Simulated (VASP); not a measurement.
# MgBF2 (C2/c) in VASP: single point with PBE

Aim: the single point of MgBF2 with PBE.

Everything below comes from runs of VASP 6.6.1. Logs are shortened: lines on timing, memory, paths and dates and some standing lists are left out, and cuts for length are marked.

## (1) The cell of the first run

The structure is monoclinic, space group C2/c (No. 15). Conventional cell: a = 8.177 Å, b = 5.799 Å, c = 4.989 Å, α = 90.00°, β = 105.00°, γ = 90.00°. Within 2.5 Å of Mg (site symmetry 2) lie 3 F at 1.92 Å. B (site symmetry -1) has 8 F at 2.31 to 3.28 Å and 2 Mg at 2.66 Å within 3.3 Å. F (site symmetry 2) has 1 Mg at 1.92 Å and 2 B at 2.31 Å within 2.5 Å. F (site symmetry -1) has 2 Mg at 1.92 Å and 2 F at 2.49 Å and 2 B at 2.51 Å within 2.6 Å.

The cell was generated, and may not be a known phase.

## (2) Single point, PBE

INCAR

```
PREC = Accurate ; ENCUT = 600
EDIFF = 1E-6 ; ISMEAR = 0
SIGMA = 0.2 ; LREAL = F
LASPH = T ; NELM = 120
ALGO = Normal ; ISIF = 2
LWAVE = F ; LCHARG = T
GGA = PE ; LELF = T
LVHAR = T ; NBANDS = 29
GGA_COMPAT = F
```

KPOINTS

```
Automatic mesh
0
Gamma
  3 3 4
```

POSCAR

```
MgBF2
1.0
    4.0887360335     -2.8995261290      0.0100359698
    4.0887360335      2.8995261290      0.0100359698
   -1.3028781761      0.0000000000      4.8155947026
Mg B F
2 2 4
Direct
    0.7475356183      0.2524643817      0.2500000000
    0.2524643817      0.7475356183      0.7500000000
    0.0000000000      0.5000000000      0.0000000000
    0.5000000000      0.0000000000      0.5000000000
    0.4170065515      0.5829934485      0.2500000000
    0.5829934485      0.4170065515      0.7500000000
    0.0000000000      0.0000000000      0.0000000000
    0.0000000000      0.0000000000      0.5000000000
```

Potentials or basis: VASP PAW PBE potentials, release 64 (Mg, B, F).

Launch:

```console
$ cat potpaw_PBE.64/Mg/POTCAR potpaw_PBE.64/B/POTCAR potpaw_PBE.64/F/POTCAR > POTCAR
$ mpirun -np 1 vasp_std > vasp.out
```

OUTCAR:

```text
PREC = Accurate
   ENCUT = 600
   EDIFF = 1E-6
   ISMEAR = 0
   LREAL = F
   LASPH = T
   NELM = 120
   ISIF = 2
   GGA = PE

 ion  position               nearest neighbor table
   1  0.748  0.252  0.250-   5 1.92   7 1.92   8 1.92   4 2.66   3 2.66   6 2.67   6 2.67
   2  0.252  0.748  0.750-   6 1.92   7 1.92   8 1.92   4 2.66   3 2.66   5 2.67   5 2.67
   3  0.000  0.500  0.000-   1 2.66   2 2.66
   4  0.500  0.000  0.500-   1 2.66   2 2.66
   5  0.417  0.583  0.250-   1 1.92   2 2.67   2 2.67
   6  0.583  0.417  0.750-   2 1.92   1 2.67   1 2.67
   7  0.000  0.000  0.000-   1 1.92   2 1.92
   8  0.000  0.000  0.500-   1 1.92   2 1.92

  LATTYP: Found a base centered monoclinic cell.
 ALAT       =     8.1774967007
 B/A-ratio  =     0.7091476121
 C/A-ratio  =     0.6100560934
 COS(beta)  =    -0.2587940769

  Lattice vectors:

 A1 = (   4.0887360335,  -2.8995261290,   0.0100359698)
 A2 = (   4.0887360335,   2.8995261290,   0.0100359698)
 A3 = (  -1.3028781761,   0.0000000000,   4.8155947026)

Analysis of symmetry for initial positions (statically):
=====================================================================
 Subroutine PRICEL returns:
 Original cell was already a primitive cell.

 Routine SETGRP: Setting up the symmetry group for a
 base centered monoclinic supercell.

 Subroutine GETGRP returns: Found  4 space group operations
 (whereof  2 operations were pure point group operations)
 out of a pool of  4 trial point group operations.

The static configuration has the point symmetry S_2 .
 The point group associated with its full space group is C_2h.

Analysis of symmetry for dynamics (positions and initial velocities):
=====================================================================
 Subroutine PRICEL returns:
 Original cell was already a primitive cell.

 Routine SETGRP: Setting up the symmetry group for a
 base centered monoclinic supercell.

 Subroutine GETGRP returns: Found  4 space group operations
 (whereof  2 operations were pure point group operations)
 out of a pool of  4 trial point group operations.

The dynamic configuration has the point symmetry S_2 .
 The point group associated with its full space group is C_2h.

 Subroutine INISYM returns: Found  4 space group operations
 (whereof  2 operations are pure point group operations),
 and found     1 'primitive' translations
[... 97 lines left out ...]
   LREAL  =      F    real-space projection
   EDIFFG = 0.1E-04   stopping-criterion for IOM
   NSW    =      0    number of steps for IOM
   IBRION =     -1    ionic relax: 0-MD 1-quasi-New 2-CG
   NFREE  =      0    steps in history (QN), initial steepest desc. (CG)
   ISIF   =      2    stress and relaxation
   ISYM   =      2    0-nonsym 1-usesym 2-fastsym
   POTIM  = 0.5000    time-step for ionic-motion
   TEBEG  =    0.0;   TEEND  =   0.0 temperature during run
   PSTRESS=    0.0 pullay stress
   NELECT =      38.0000    total number of electrons
   NUPDOWN=      -1.0000    fix difference up-down
   EMIN   =  10.00;   EMAX   =-10.00  energy-range for DOS
   EFERMI =   0.00;   METHOD = LEGACY
   ISMEAR =     0;   SIGMA  =   0.20  broadening in eV -4-tet -1-fermi 0-gaus
   EFERMI_NEDOS =   21; number of points for ismear=-14 and -15
   IALGO  =     38    algorithm
   IMIX   =      4    mixing-type and parameters
     AMIX     =   0.40;   BMIX     =  1.00
     AMIX_MAG =   1.60;   BMIX_MAG =  1.00
  volume/ion in A,a.u.               =      14.28        96.38
  Fermi-wavevector in a.u.,A,eV,Ry     =   1.134248  2.143417 17.504139  1.286518
  Thomas-Fermi vector in A             =   2.270951
   LORBIT       =      0    0 simple, 1 ext, 2 COOP (PROOUT), +10 PAW based schemes
   GGA     = PE    functional components
   LHFCALC =     F    Hartree Fock is set to
   AEXX    =    0.0000 exact exchange contribution
   IVDW    =     0    specifies the selected vdW correction
   LEPSILON=     F    determine dielectric tensor
   LRPA    =     F    only Hartree local field effects (RPA)
 non-spin polarized calculation
 Gauss-broadening in eV      SIGMA  =   0.20
  energy-cutoff  :      600.00
  volume of cell :      114.26
 maximum number of plane-waves:      3838
   NGX = 21   NGY = 21   NGZ = 19

 number of electron      37.9999996 magnetization

 Free energy of the ion-electron system (eV)
  ---------------------------------------------------
  ext. energy  EPLUGINS =         0.00000000
  ---------------------------------------------------
  free energy    TOTEN  =       -30.80867276 eV

  energy without entropy =      -30.70609119  energy(sigma->0) =      -30.75738197

 E-fermi :   1.5711     XC(G=0):  -8.8575

 val. band max:        1.5512778794   @ k =  -0.3333  -0.3333   0.2500
 cond. band min:       1.5729829597   @ k =  -0.3333   0.3333   0.2500
 fundamental gap:      0.0217050803
 Fermi energy:         1.5711370941

 k-point     1 :       0.0000    0.0000    0.0000
  band No.  band energies     occupation
      1     -22.4688      2.00000
      2     -21.9860      2.00000
      3     -21.8262      2.00000
      4     -21.7079      2.00000
      5      -5.6295      2.00000
      6      -4.9804      2.00000
[... 437 lines left out ...]
     28       8.9431      0.00000
     29      10.8267      0.00000

------------------------ aborting loop because EDIFF is reached ----------------------------------------

  FORCE on cell =-STRESS in cart. coord.  units (eV):
  Direction    XX          YY          ZZ          XY          YZ          ZX
  --------------------------------------------------------------------------------------
  -------------------------------------------------------------------------------------
  Total        0.1440979     -0.4385899     -0.1183540      0.0000000      0.0000000      0.0477917
  in kB        2.0206162     -6.1501383     -1.6596219      0.0000000      0.0000000      0.6701605
  external PRESSURE =      -1.9297147 kB  Pullay stress =       0.0000000 kB

 VOLUME and BASIS-vectors are now :
 -----------------------------------------------------------------------------
  energy-cutoff  :      600.00
  volume of cell :      114.26
      direct lattice vectors                 reciprocal lattice vectors
     4.088736034 -2.899526129  0.010035970     0.122206025 -0.172441971  0.033063323
     4.088736034  2.899526129  0.010035970     0.122206025  0.172441971  0.033063323
    -1.302878176  0.000000000  4.815594703    -0.000509368  0.000000000  0.207520860

 POSITION                                       TOTAL-FORCE (eV/Angst)
 -----------------------------------------------------------------------------------
      3.76302     -1.43547      1.21393        -0.000000     -0.013548      0.000000
      3.11158      1.43547      3.62173        -0.000000      0.013548      0.000000
      2.04437      1.44976      0.00502         0.000000      0.000000      0.000000
      1.39293     -1.44976      2.41282         0.000000      0.000000      0.000000
      3.76302      0.48128      1.21393        -0.000000     -0.029348      0.000000
      3.11158     -0.48128      3.62173        -0.000000      0.029348     -0.000000
      0.00000      0.00000      0.00000         0.000000     -0.000000      0.000000
     -0.65144      0.00000      2.40780         0.000000     -0.000000      0.000000
 -----------------------------------------------------------------------------------
    total drift:                                0.000000     -0.000000      0.000000

  FREE ENERGIE OF THE ION-ELECTRON SYSTEM (eV)
  ---------------------------------------------------
  free  energy   TOTEN  =       -30.8086727608 eV

  energy  without entropy=      -30.7060911852  energy(sigma->0) =      -30.75738197
```

stdout:

```text
POSCAR found type information on POSCAR MgB F
 POSCAR found :  3 types and       8 ions
 scaLAPACK will be used
 LDA part: xc-table for (Slater+PW92), standard interpolation
 POSCAR, INCAR and KPOINTS ok, starting setup
 FFT: planning ... GRIDC
 FFT: planning ... GRID_SOFT
 FFT: planning ... GRID
 WAVECAR not read
 entering main loop
```

Wall time 48 s (1 thread of Intel Xeon 8481C, shared host); peak memory 0.26 GiB.

What came out:

| Item | Value |
| --- | --- |
| Free energy | -30.8087 eV |
| Pressure | -0.2 GPa |
| Largest force | 0.029 eV/Å |
| Band gap on the k mesh | zero (bands 19 and 20 overlap by 0.49 eV) |

Forces in eV/Å, atoms in the order of the input:
```
Mg   0.000 -0.014  0.000
Mg   0.000  0.014  0.000
B    0.000  0.000  0.000
B    0.000  0.000  0.000
F    0.000 -0.029  0.000
F    0.000  0.029  0.000
F    0.000  0.000  0.000
F    0.000  0.000  0.000
```

Levels at points of the mesh, in eV from the Fermi level:
| k point | band 17 | band 18 | band 19 | band 20 | band 21 | band 22 |
| --- | --- | --- | --- | --- | --- | --- |
| (0.00, 0.00, 0.00) | -3.35 | -2.87 | 0.12 | 0.93 | 1.78 | 2.32 |
| (0.00, 0.00, 0.50) | -3.54 | -3.54 | -0.19 | -0.19 | 1.98 | 1.98 |

Caveat: the k points lie up to 0.45 Å⁻¹ apart.

The gap in the log of VASP goes by the Fermi energy; the results here count the filled bands.